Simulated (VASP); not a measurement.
# Si (C2/m) in VASP: single point with r2SCAN

Aim: the single point of Si with r2SCAN.

Everything below comes from runs of VASP 6.6.1. Logs are shortened: lines on timing, memory, paths and dates and some standing lists are left out, and cuts for length are marked.

**1. The cell of the first run**

It takes space group C2/m (No. 12, monoclinic). The conventional cell has a = 4.186 Å, b = 3.318 Å, c = 4.186 Å, α = 90.00°, β = 104.85°, γ = 90.00°. Within 3.1 Å of Si (site symmetry m) lie 10 Si at 2.37 to 2.81 Å.

**2. Single point, r2SCAN (atoms displaced along a vibrational mode)**

The input, POSCAR:

```
Si
1.0
   -1.6588457136     -1.6588457136      1.2763369320
   -1.6588457136      1.6588457136      1.2763369320
   -3.3176914272      0.0000000000     -2.5526738641
Si
2
Direct
    0.5126180312      0.5126180312      0.4762256429
   -0.0126180312     -0.0126180312      0.0237743571
```

The input, INCAR.step1:

```
  PREC = Accurate
  ENCUT = 520
  ISMEAR = 0
  SIGMA = 0.15
  LREAL = False
  LASPH = True
  NELM = 80
  NBANDS = 11
  GGA = PE
  ALGO = Normal
  EDIFF = 1E-4
  LWAVE = True
  LCHARG = False
```

The input, INCAR.step2:

```
  PREC = Accurate
  ENCUT = 520
  EDIFF = 1E-6
  ISMEAR = 0
  SIGMA = 0.15
  LREAL = False
  LASPH = True
  NELM = 80
  ALGO = Normal
  ISIF = 2
  LWAVE = False
  LCHARG = True
  METAGGA = R2SCAN
  LMIXTAU = True
  LELF = True
  LVHAR = True
  NBANDS = 11
  ISTART = 1
```

The input, KPOINTS:

```
regular mesh
0
Gamma
  24 24 16
```

Potentials or basis: VASP PAW PBE potentials, release 64 (Si).

Run with:

```bash
> cat potpaw_PBE.64/Si/POTCAR > POTCAR
> cp INCAR.step1 INCAR
> mpirun -np 1 vasp_std > vasp.out
> cp INCAR.step2 INCAR
> mpirun -np 1 vasp_std > vasp.out
```

OUTCAR:

```text
PREC = Accurate
   ENCUT = 520
   EDIFF = 1E-6
   ISMEAR = 0
   LREAL = False
   LASPH = True
   NELM = 80
   ISIF = 2
   METAGGA = R2SCAN
   ISTART = 1

 ion  position               nearest neighbor table
   1  0.513  0.513  0.476-   2 2.37   2 2.54   2 2.54   2 2.74   2 2.81   2 2.81
   2  0.987  0.987  0.024-   1 2.37   1 2.54   1 2.54   1 2.74   1 2.81   1 2.81

  LATTYP: Found a base centered monoclinic cell.
 ALAT       =     4.1860745648
 B/A-ratio  =     0.7925543073
 C/A-ratio  =     1.0000000000
 COS(beta)  =    -0.2562846602

  Lattice vectors:

 A1 = (   1.6588457136,   1.6588457136,  -1.2763369320)
 A2 = (   1.6588457136,  -1.6588457136,  -1.2763369320)
 A3 = (  -3.3176914272,   0.0000000000,  -2.5526738641)

Analysis of symmetry for initial positions (statically):
=====================================================================
 Subroutine PRICEL returns:
 Original cell was already a primitive cell.

 Routine SETGRP: Setting up the symmetry group for a
 base centered monoclinic supercell.

 Subroutine GETGRP returns: Found  4 space group operations
 (whereof  2 operations were pure point group operations)
 out of a pool of  4 trial point group operations.

The static configuration has the point symmetry C_1h.
 The point group associated with its full space group is C_2h.

Analysis of symmetry for dynamics (positions and initial velocities):
=====================================================================
 Subroutine PRICEL returns:
 Original cell was already a primitive cell.

 Routine SETGRP: Setting up the symmetry group for a
 base centered monoclinic supercell.

 Subroutine GETGRP returns: Found  4 space group operations
 (whereof  2 operations were pure point group operations)
 out of a pool of  4 trial point group operations.

The dynamic configuration has the point symmetry C_1h.
 The point group associated with its full space group is C_2h.

 Subroutine INISYM returns: Found  4 space group operations
 (whereof  2 operations are pure point group operations),
 and found     1 'primitive' translations

----------------------------------------------------------------------------------------

                                     Primitive cell

  volume of cell :      28.0975

  direct lattice vectors                    reciprocal lattice vectors
    -1.658845714 -1.658845714  1.276336932    -0.150707204 -0.301414409  0.195873044
    -1.658845714  1.658845714  1.276336932    -0.150707204  0.301414409  0.195873044
    -3.317691427  0.000000000 -2.552673864    -0.150707204  0.000000000 -0.195873044

[... 92 lines left out ...]
   TEBEG  =    0.0;   TEEND  =   0.0 temperature during run
   PSTRESS=    0.0 pullay stress
   NELECT =       8.0000    total number of electrons
   NUPDOWN=      -1.0000    fix difference up-down
   EMIN   =  10.00;   EMAX   =-10.00  energy-range for DOS
   EFERMI =   0.00;   METHOD = LEGACY
   ISMEAR =     0;   SIGMA  =   0.15  broadening in eV -4-tet -1-fermi 0-gaus
   EFERMI_NEDOS =   21; number of points for ismear=-14 and -15
   IALGO  =     38    algorithm
   IMIX   =      4    mixing-type and parameters
     AMIX     =   0.40;   BMIX     =  1.00
     AMIX_MAG =   1.60;   BMIX_MAG =  1.00
  volume/ion in A,a.u.               =      14.05        94.81
  Fermi-wavevector in a.u.,A,eV,Ry     =   1.077000  2.035235 15.781794  1.159929
  Thomas-Fermi vector in A             =   2.212900
   LORBIT       =      0    0 simple, 1 ext, 2 COOP (PROOUT), +10 PAW based schemes
   METAGGA = R2SCAN    functional components
   LHFCALC =     F    Hartree Fock is set to
   AEXX    =    0.0000 exact exchange contribution
   IVDW    =     0    specifies the selected vdW correction
   LEPSILON=     F    determine dielectric tensor
   LRPA    =     F    only Hartree local field effects (RPA)
 non-spin polarized calculation
 Gauss-broadening in eV      SIGMA  =   0.15
  energy-cutoff  :      520.00
  volume of cell :       28.10
 maximum number of plane-waves:       774
   NGX =  9   NGY =  9   NGZ = 15

 number of electron       8.0000000 magnetization

 Free energy of the ion-electron system (eV)
  ---------------------------------------------------
  ext. energy  EPLUGINS =         0.00000000
  ---------------------------------------------------
  free energy    TOTEN  =       -16.08260790 eV

  energy without entropy =      -16.07427095  energy(sigma->0) =      -16.07843943

 E-fermi :  10.5340     XC(G=0): -12.0064

 val. band max:       10.5324305697   @ k =   0.2500   0.2083   0.4375
 cond. band min:      10.5348255841   @ k =   0.3750   0.2500  -0.0000
 fundamental gap:      0.0023950145
 Fermi energy:        10.5340289652

 k-point     1 :       0.0000    0.0000    0.0000
  band No.  band energies     occupation
      1      -5.1912      2.00000
      2       3.8704      2.00000
      3       4.5396      2.00000
      4      15.3158      0.00000
      5      16.6057      0.00000
      6      17.0080      0.00000
      7      19.8684      0.00000
      8      20.0276      0.00000
      9      20.7169      0.00000
     10      21.0472      0.00000
     11      23.6555      0.00000
[... 309 lines left out ...]
 k-point    24 :       0.4583    0.0417   -0.0000
  band No.  band energies     occupation
      1      -0.5294      2.00000
      2       1.7586      2.00000
      3       6.4934      2.00000
      4       8.7765      2.00000
      5      10.9645      0.00005
      6      13.2354      0.00000
      7      16.8818      0.00000
      8      18.6607      0.00000
      9      20.6485      0.00000
     10      22.4434      0.00000
     11      24.3923      0.00000

 [... further k-points ...]

------------------------ aborting loop because EDIFF is reached ----------------------------------------

  FORCE on cell =-STRESS in cart. coord.  units (eV):
  Direction    XX          YY          ZZ          XY          YZ          ZX
  --------------------------------------------------------------------------------------
  -------------------------------------------------------------------------------------
  Total        0.3869184      0.2861097      1.1568037      0.0000000      0.0000000     -0.0584565
  in kB       22.0629049     16.3145764     65.9633856      0.0000000      0.0000000     -3.3333120
  external PRESSURE =      34.7802890 kB  Pullay stress =       0.0000000 kB

 VOLUME and BASIS-vectors are now :
 -----------------------------------------------------------------------------
  energy-cutoff  :      520.00
  volume of cell :       28.10
      direct lattice vectors                 reciprocal lattice vectors
    -1.658845714 -1.658845714  1.276336932    -0.150707204 -0.301414409  0.195873044
    -1.658845714  1.658845714  1.276336932    -0.150707204  0.301414409  0.195873044
    -3.317691427  0.000000000 -2.552673864    -0.150707204  0.000000000 -0.195873044

 POSITION                                       TOTAL-FORCE (eV/Angst)
 -----------------------------------------------------------------------------------
     -3.28068      0.00000      0.09290        -0.428039      0.000000     -1.120118
     -3.35470      0.00000      2.45978         0.428039      0.000000      1.120118
 -----------------------------------------------------------------------------------
    total drift:                               -0.000000      0.000000     -0.000000

  FREE ENERGIE OF THE ION-ELECTRON SYSTEM (eV)
  ---------------------------------------------------
  free  energy   TOTEN  =       -16.0826079016 eV

  energy  without entropy=      -16.0742709491  energy(sigma->0) =      -16.07843943
```

OUTCAR.step1:

```text
PREC = Accurate
   ENCUT = 520
   ISMEAR = 0
   LREAL = False
   LASPH = True
[... 562 lines left out ...]
     -3.28068      0.00000      0.09290        -0.479910      0.000000     -1.181783
     -3.35470      0.00000      2.45978         0.479910      0.000000      1.181783
 -----------------------------------------------------------------------------------
    total drift:                               -0.000000      0.000000     -0.000000

  FREE ENERGIE OF THE ION-ELECTRON SYSTEM (eV)
  ---------------------------------------------------
  free  energy   TOTEN  =        -9.7492904869 eV

  energy  without entropy=       -9.7404327100  energy(sigma->0) =       -9.74486160
```

OSZICAR.step1:

```text
N       E                     dE             d eps       ncg     rms          rms(c)
DAV:   1     0.482996000293E+01    0.48300E+01   -0.34340E+03 53308   0.588E+02
DAV:   2    -0.943111683733E+01   -0.14261E+02   -0.13650E+02 68112   0.853E+01
DAV:   3    -0.982934314688E+01   -0.39823E+00   -0.39520E+00 69658   0.112E+01
DAV:   4    -0.983085216354E+01   -0.15090E-02   -0.15088E-02 64030   0.846E-01
DAV:   5    -0.983085819469E+01   -0.60312E-05   -0.60303E-05 66778   0.490E-02    0.445E+00
DAV:   6    -0.976614489456E+01    0.64713E-01   -0.11107E-01 60365   0.139E+00    0.254E+00
DAV:   7    -0.975035363742E+01    0.15791E-01   -0.35945E-02 65784   0.887E-01    0.428E-01
DAV:   8    -0.974931478157E+01    0.10389E-02   -0.60287E-03 59376   0.399E-01    0.135E-01
DAV:   9    -0.974929048687E+01    0.24295E-04   -0.25049E-04 60152   0.937E-02
   1 F= -.97492905E+01 E0= -.97448616E+01  d E =-.885778E-02
```

Run time: 12 min. Hardware: 1 thread of Intel Xeon 6975P-C (Granite Rapids), shared host; peak memory 0.62 GiB.

What came out:

```yaml
Free_energy: -16.0826 eV
Pressure: 3.5 GPa
Largest_force: 1.199 eV/Å
Band_gap_on_the_k_mesh: zero (bands 4 and 5 overlap by 8.45 eV)
```

Forces on the atoms (eV/Å):
```
Si  -0.428  0.000 -1.120
Si   0.428  0.000  1.120
```

Caveat: the cell differs from its parent crystal (atoms displaced along a vibrational mode); the cell stands under pressure; the PAW data sets were made with another functional, which shifts forces and pressure a little.
